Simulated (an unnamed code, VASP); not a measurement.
## SiGe2 in VASP and in the unnamed code

```
Si Ge
1.0
     1.44811   -7.56718    0.00000
     1.44811    7.56718    0.00000
     0.00000    0.00000    4.96688
Si Ge
2 4
Direct
  0.01714 0.98286 0.75000
  0.98286 0.01714 0.25000
  0.36750 0.63250 0.75000
  0.67991 0.32009 0.75000
  0.63250 0.36750 0.25000
  0.32009 0.67991 0.25000
```

Alike in both runs: functional PBE; k mesh 6 × 6 × 4; occupations gaussian, width 0.1 eV; no spin polarisation.

The unnamed code relaxed the structure, and its values are those at the end. VASP's run is a single point on that final structure, the one shown.

|  | VASP | unnamed code |
| --- | --- | --- |
| version | VASP 6.6.1 | unnamed code |
| potentials or method | VASP PAW PBE potentials, release 64 (Si, Ge_d) | scalar-relativistic, plane waves, PAW |
| plane-wave cutoff (eV) | 520 | 420 |
| valence electrons in the cell | 64 | 64 |

|  | VASP | unnamed code | unnamed code less VASP |
| --- | --- | --- | --- |
| gap on the k mesh at the Fermi level (eV) | none | none | - |
| pressure (GPa) | 0.1 | 0.1 | 0.00 |
| rms of the force components (eV/Å) | 0.005 | 0.005 | -0.0003 |

A gap of «none» marks a metal or a gap that the smearing closes.

The k mesh is coarse, so the values compare programs but aren't converged.

Time and hardware:

- unnamed code: 124 s of wall time on 1 thread of an Arm Neoverse V1, started by `dft run input.yaml --threads 1 --pin off --max-ram 2560MiB --backend cpu --events-out ev --progress --plain --runs-dir out`.

Each time is that of a single run on a host shared with other jobs, which can slow it. The unnamed code's time covers its whole relaxation, of 12 steps. The unnamed code was a development build. These times show the scale of the cost.
